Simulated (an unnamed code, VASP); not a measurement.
# TaN: VASP beside the unnamed code

```xyz
6
Lattice="5.1910 0.0000 0.0000 -2.5955 4.4955 0.0000 0.0000 0.0000 2.9080" Properties=species:S:1:pos:R:3 pbc="T T T"
Ta    2.5955    1.4985    1.5540
Ta    0.0000    2.9970    1.4540
Ta    0.0000    0.0000    0.0000
N    -1.2977    2.2478    0.0000
N     1.2977    2.2478    0.0000
N     2.5955    0.0000    0.0000
```

Alike in both runs: task single point; functional PBEsol; k mesh 8 × 8 × 11; occupations fermi-dirac, width 0.02 eV; no spin polarisation.

```csv
,VASP,unnamed code
version,VASP 6.6.1,unnamed code
potentials or method,"VASP PAW PBE potentials, release 64 (Ta_sv_GW, N)","scalar-relativistic, plane waves, PAW"
plane-wave cutoff (eV),700,600
valence electrons in the cell,54,54
```

The unnamed code gave:

| Property | Result |
| --- | --- |
| pressure (GPa) | 2.2 |
| traceless stress, the component that is largest in VASP (GPa) | -0.06 |
| rms of the force components (eV/Å) | 0.591 |

Q: Which values does VASP return?

A: Pressure (GPa): 2.3; traceless stress, the component that is largest in VASP (GPa): 0.06; rms of the force components (eV/Å): 0.598.

VASP's potentials were made for PBE, not for PBEsol. Atom by atom the forces differ by 0.007 eV/Å (rms over components). The functional is the same, so the differences come from potentials, cutoffs and numerics. The unnamed code's warnings: stress scf threshold loose.

Neither program's run includes spin-orbit coupling.

How long it took:

- unnamed code: 12 s of wall time on 4 threads of an Intel Xeon at 2.5 GHz (Skylake/Cascade Lake), started by `dft run input.yaml --threads 4 --pin off --max-ram 14336MiB --backend cpu --events-out ev --progress --plain --runs-dir out`.

Each time is that of a single run on a shared host, so it is rough. A time includes anything else that the run computed. The unnamed code was a development build. These times show the scale of the cost.
